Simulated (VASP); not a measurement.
# Si (I4_1/amd) in VASP: settings compared

Aim: see how the results for Si move with the level of theory and the settings. Levels: LDA, r2SCAN. Tasks: single point.

Everything below comes from runs of VASP 6.6.1. Logs are shortened: lines on timing, memory, paths and dates and some standing lists are left out, and cuts for length are marked.

## (1) The cell of the first run

The structure is tetragonal, space group I4_1/amd (No. 141). Conventional cell: a = 3.519 Å, b = 3.519 Å, c = 6.469 Å, α = 90.00°, β = 90.00°, γ = 90.00°. Si (site symmetry -4m2) has 4 Si at 2.39 Å within 3.2 Å.

## (2) Single point, LDA

Input file INCAR:

```
  ALGO = Normal
  EDIFF = 1E-6
  ENCUT = 500
  GGA_COMPAT = False
  ISIF = 2
  ISMEAR = 0
  LASPH = True
  LCHARG = False
  LREAL = False
  LWAVE = False
  NBANDS = 11
  NELM = 120
  PREC = Accurate
  SIGMA = 0.05
```

Input file KPOINTS:

```
k-points
0
Gamma
  12 12 12
```

Input file POSCAR:

```
Si
1.0
    0.0000000000      2.4880774304      3.2345006595
    2.4880774304      0.0000000000      3.2345006595
    2.4880774304      2.4880774304      0.0000000000
Si
2
Direct
    0.5000000000      0.5000000000      0.5000000000
    0.7500000000      0.7500000000      0.7500000000
```

Potentials or basis: VASP PAW LDA potentials, release 64 (Si).

Run with:

```console
> cat potpaw_LDA.64/Si/POTCAR > POTCAR
> mpirun -np 1 vasp_std > vasp.out
```

OUTCAR:

```text
EDIFF = 1E-6
   ENCUT = 500
   ISIF = 2
   ISMEAR = 0
   LASPH = True
   LREAL = False
   NELM = 120
   PREC = Accurate

 ion  position               nearest neighbor table
   1  0.500  0.500  0.500-   2 2.39   2 2.39   2 2.39   2 2.39
   2  0.750  0.750  0.750-   1 2.39   1 2.39   1 2.39   1 2.39

  LATTYP: Found a body centered tetragonal cell.
 ALAT       =     3.5186728463
 C/A-ratio  =     1.8384776311

  Lattice vectors:

 A1 = (  -2.4880774304,   0.0000000000,   3.2345006595)
 A2 = (   2.4880774304,   0.0000000000,   3.2345006595)
 A3 = (   0.0000000000,   2.4880774304,  -3.2345006595)

Analysis of symmetry for initial positions (statically):
=====================================================================
 Subroutine PRICEL returns:
 Original cell was already a primitive cell.

 Routine SETGRP: Setting up the symmetry group for a
 body centered tetragonal supercell.

 Subroutine GETGRP returns: Found 16 space group operations
 (whereof  8 operations were pure point group operations)
 out of a pool of 16 trial point group operations.

The static configuration has the point symmetry D_2d.
 The point group associated with its full space group is D_4h.

Analysis of symmetry for dynamics (positions and initial velocities):
=====================================================================
 Subroutine PRICEL returns:
 Original cell was already a primitive cell.

 Routine SETGRP: Setting up the symmetry group for a
 body centered tetragonal supercell.

 Subroutine GETGRP returns: Found 16 space group operations
 (whereof  8 operations were pure point group operations)
 out of a pool of 16 trial point group operations.

The dynamic configuration has the point symmetry D_2d.
 The point group associated with its full space group is D_4h.

 Subroutine INISYM returns: Found 16 space group operations
 (whereof  8 operations are pure point group operations),
 and found     1 'primitive' translations

----------------------------------------------------------------------------------------

                                     Primitive cell

  volume of cell :      40.0465

  direct lattice vectors                    reciprocal lattice vectors
     0.000000000  2.488077430  3.234500660    -0.200958376  0.200958376  0.154583366
     2.488077430  0.000000000  3.234500660     0.200958376 -0.200958376  0.154583366
     2.488077430  2.488077430  0.000000000     0.200958376  0.200958376 -0.154583366

  length of vectors
     4.080750399  4.080750399  3.518672846     0.323519018  0.323519018  0.323519018

[... 84 lines left out ...]
   IBRION =     -1    ionic relax: 0-MD 1-quasi-New 2-CG
   NFREE  =      0    steps in history (QN), initial steepest desc. (CG)
   ISIF   =      2    stress and relaxation
   ISYM   =      2    0-nonsym 1-usesym 2-fastsym
   POTIM  = 0.5000    time-step for ionic-motion
   TEBEG  =    0.0;   TEEND  =   0.0 temperature during run
   PSTRESS=    0.0 pullay stress
   NELECT =       8.0000    total number of electrons
   NUPDOWN=      -1.0000    fix difference up-down
   EMIN   =  10.00;   EMAX   =-10.00  energy-range for DOS
   EFERMI =   0.00;   METHOD = LEGACY
   ISMEAR =     0;   SIGMA  =   0.05  broadening in eV -4-tet -1-fermi 0-gaus
   EFERMI_NEDOS =   21; number of points for ismear=-14 and -15
   IALGO  =     38    algorithm
   IMIX   =      4    mixing-type and parameters
     AMIX     =   0.40;   BMIX     =  1.00
     AMIX_MAG =   1.60;   BMIX_MAG =  1.00
  volume/ion in A,a.u.               =      20.02       135.12
  Fermi-wavevector in a.u.,A,eV,Ry     =   0.957010  1.808487 12.461143  0.915868
  Thomas-Fermi vector in A             =   2.085990
   LORBIT       =      0    0 simple, 1 ext, 2 COOP (PROOUT), +10 PAW based schemes
   GGA     = CA    functional components
   LHFCALC =     F    Hartree Fock is set to
   AEXX    =    0.0000 exact exchange contribution
   IVDW    =     0    specifies the selected vdW correction
   LEPSILON=     F    determine dielectric tensor
   LRPA    =     F    only Hartree local field effects (RPA)
 non-spin polarized calculation
 Gauss-broadening in eV      SIGMA  =   0.05
  energy-cutoff  :      500.00
  volume of cell :       40.05
 maximum number of plane-waves:      1039
 NGX is ok and might be reduce to    30

 number of electron       8.0000000 magnetization

 Free energy of the ion-electron system (eV)
  ---------------------------------------------------
  ext. energy  EPLUGINS =         0.00000000
  ---------------------------------------------------
  free energy    TOTEN  =       -11.26007116 eV

  energy without entropy =      -11.25884328  energy(sigma->0) =      -11.25945722

 E-fermi :   6.1602     XC(G=0):  -9.6708

 val. band max:        6.1489205710   @ k =  -0.3333   0.1667   0.0000
 cond. band min:       6.1603481589   @ k =  -0.4167   0.0000   0.4167
 fundamental gap:      0.0114275879
 Fermi energy:         6.1602201942

 k-point     1 :       0.0000    0.0000    0.0000
  band No.  band energies     occupation
      1      -6.1194      2.00000
      2       4.2409      2.00000
      3       6.7140      0.00000
      4       6.7140      0.00000
      5       7.4873      0.00000
      6       8.3981      0.00000
      7       8.3981      0.00000
      8       9.2137      0.00000
      9      11.9555      0.00000
     10      13.4813      0.00000
     11      13.6502      0.00000
[... 309 lines left out ...]
 k-point    24 :      -0.4167    0.1667    0.0000
  band No.  band energies     occupation
      1      -3.4329      2.00000
      2      -1.1208      2.00000
      3       1.7552      2.00000
      4       5.8465      2.00000
      5       7.8940      0.00000
      6       9.6550      0.00000
      7      11.0931      0.00000
      8      13.1559      0.00000
      9      14.5649      0.00000
     10      15.1673      0.00000
     11      16.9733      0.00000

 [... further k-points ...]
[... 5 lines left out ...]
  --------------------------------------------------------------------------------------
  -------------------------------------------------------------------------------------
  Total        1.5403874      1.5403874     -5.4976909      0.0000000      0.0000000      0.0000000
  in kB       61.6276385     61.6276385   -219.9509700      0.0000000      0.0000000      0.0000000
  external PRESSURE =     -32.2318977 kB  Pullay stress =       0.0000000 kB

 VOLUME and BASIS-vectors are now :
 -----------------------------------------------------------------------------
  energy-cutoff  :      500.00
  volume of cell :       40.05
      direct lattice vectors                 reciprocal lattice vectors
     0.000000000  2.488077430  3.234500660    -0.200958376  0.200958376  0.154583366
     2.488077430  0.000000000  3.234500660     0.200958376 -0.200958376  0.154583366
     2.488077430  2.488077430  0.000000000     0.200958376  0.200958376 -0.154583366

 POSITION                                       TOTAL-FORCE (eV/Angst)
 -----------------------------------------------------------------------------------
      2.48808      2.48808      3.23450         0.000000      0.000000      0.000000
      3.73212      3.73212      4.85175        -0.000000     -0.000000     -0.000000
 -----------------------------------------------------------------------------------
    total drift:                                0.000000     -0.000000     -0.000000

  FREE ENERGIE OF THE ION-ELECTRON SYSTEM (eV)
  ---------------------------------------------------
  free  energy   TOTEN  =       -11.2600711586 eV

  energy  without entropy=      -11.2588432801  energy(sigma->0) =      -11.25945722
```

stdout:

```text
POSCAR found type information on POSCAR Si
 POSCAR found :  1 types and       2 ions
 scaLAPACK will be used
 LDA part: xc-table for (Slater(with rela. corr.)+CA(PZ))
 , standard interpolation
 POSCAR, INCAR and KPOINTS ok, starting setup
 FFT: planning ... GRIDC
 FFT: planning ... GRID_SOFT
 FFT: planning ... GRID
 WAVECAR not read
 entering main loop
```

Run time: 53 s. Hardware: 1 thread of Intel Xeon 8481C, shared host; peak memory 0.17 GiB.

What came out:

- Free energy: -11.2601 eV
- Pressure: -3.2 GPa
- Band gap on the k mesh: zero (bands 4 and 5 overlap by 1.05 eV)

Levels at points of the mesh, in eV from the Fermi level:
| k point | band 1 | band 2 | band 3 | band 4 | band 5 | band 6 | band 7 | band 8 |
| --- | --- | --- | --- | --- | --- | --- | --- | --- |
| (0.00, 0.00, 0.00) | -12.28 | -1.92 | 0.55 | 0.55 | 1.33 | 2.24 | 2.24 | 3.05 |
| (0.50, 0.00, 0.00) | -9.84 | -7.28 | -2.82 | -0.50 | 0.02 | 3.95 | 4.10 | 7.67 |
| (0.50, 0.50, 0.00) | -9.12 | -9.12 | -1.64 | -1.64 | 1.81 | 1.81 | 9.31 | 9.31 |
| (0.50, 0.00, 0.50) | -7.53 | -7.53 | -3.61 | -3.61 | -0.26 | -0.26 | 6.71 | 6.71 |

Caveat: the stress differs along the axes, from -22 to 6 GPa.

## (3) Single point, r2SCAN

Input file POSCAR:

```
Si
1.0
    0.0000000000      3.1347811283      2.0376077334
    3.1347811283      0.0000000000      2.0376077334
    3.1347811283      3.1347811283      0.0000000000
Si
2
Direct
    0.5000000000      0.5000000000      0.5000000000
    0.7500000000      0.7500000000      0.7500000000
```

Input file INCAR.step1:

```
PREC = Accurate
ENCUT = 550
ISMEAR = -4
SIGMA = 0.05
LREAL = F
LASPH = T
NELM = 120
NBANDS = 11
GGA = PE
ALGO = Normal
EDIFF = 1E-5
LWAVE = T
LCHARG = F
GGA_COMPAT = F
```

Input file INCAR.step2:

```
PREC = Accurate
ENCUT = 550
EDIFF = 1E-6
ISMEAR = -4
SIGMA = 0.05
LREAL = F
LASPH = T
NELM = 120
ALGO = Normal
ISIF = 2
LWAVE = F
LCHARG = F
METAGGA = R2SCAN
LMIXTAU = T
NBANDS = 11
ISTART = 1
GGA_COMPAT = F
```

Input file KPOINTS:

```
Automatic mesh
0
Gamma
  12 12 12
```

Potentials or basis: VASP PAW PBE potentials, release 64 (Si).

Run with:

```console
> cat potpaw_PBE.64/Si/POTCAR > POTCAR
> cp INCAR.step1 INCAR
> mpirun -np 1 vasp_std > vasp.out
> cp INCAR.step2 INCAR
> mpirun -np 1 vasp_std > vasp.out
```

It took 5.2 min on 1 thread of Intel Xeon 8481C, shared host; peak memory 0.21 GiB.

Results (log left out):

```
Free energy            : -16.6698 eV
Pressure               : -6.0 GPa
Band gap on the k mesh : zero (bands 4 and 5 overlap by 3.47 eV)
```

Stress tensor (GPa, compression positive):
```
-11.44   0.00   0.00
  0.00 -11.44   0.00
  0.00   0.00   4.95
```

Levels at points of the mesh, in eV from the Fermi level:
```
           k point  band 1  band 2  band 3  band 4  band 5  band 6  band 7  band 8
(0.00, 0.00, 0.00)  -12.38   -0.59   -0.59    1.89    2.42    2.69    4.53    4.53
(0.50, 0.00, 0.00)   -9.59   -7.00   -2.48   -0.30   -0.22    2.35    6.00    7.62
(0.50, 0.50, 0.00)   -6.58   -6.58   -4.62   -4.62   -0.31   -0.31   10.39   10.39
(0.50, 0.00, 0.50)   -8.78   -8.78   -1.04   -1.04    2.97    2.97    6.32    6.32
```

Caveat: the stress differs along the axes, from -11 to 5 GPa; the PAW data sets were made with another functional, which shifts forces and pressure a little; tetrahedron occupations give inexact forces and stress in metals.
